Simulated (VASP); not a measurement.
Here is a VASP 6.6.1 calculation.

Contents of INCAR:

```
SYSTEM = HoO
ALGO = Normal
EDIFF = 1E-6
ENCUT = 600
GGA = PE
GGA_COMPAT = .False.
ISIF = 2
ISMEAR = 0
LASPH = .True.
LCHARG = .False.
LMAXMIX = 6
LREAL = .False.
LWAVE = .False.
NBANDS = 14
NELM = 200
PREC = Accurate
SIGMA = 0.1
```

The input KPOINTS:

```
k-points
0
Gamma
  18 18 18
  0 0 0
```

File POSCAR:

```
HoO
1.0
    3.2390161428      0.0000000000      0.0000000000
   -1.6195080714      2.8050702630      0.0000000000
    0.0000000000      0.0000000000      3.0991777797
Ho O
1 1
Direct
    0.6666666667      0.3333333333      0.0000000000
    0.0000000000      0.0000000000      0.5000000000
```

Potentials or basis: VASP PAW PBE potentials, release 64 (Ho_3, O), 4f in core.

Command:

```sh
$ cat potpaw_PBE.64/Ho_3/POTCAR potpaw_PBE.64/O/POTCAR > POTCAR
$ mpirun -np 1 vasp_std > vasp.out
```

Problem. Predict the band gap on the k mesh.

Solution. Zero (an odd number of electrons rules out a gap without spin polarisation).

Problem. Estimate the pressure.

Solution. 0.9 GPa.

Caveat: spin-orbit coupling is left out, which moves the levels of the heavy elements; the 4f electrons are frozen in the core, so they carry no moment and show no levels; an odd number of electrons without spin polarisation forces a metal; a magnetic or distorted state may lie lower; the run has no spin polarisation. Spin polarisation is off, so any magnetic state and its effect on volume and gap are missing.

Run time: the PBE single point behind this (2 atoms in its input) needed 86 s on one MPI rank of AMD EPYC 9R45 (Zen 5). The host was shared with other jobs.
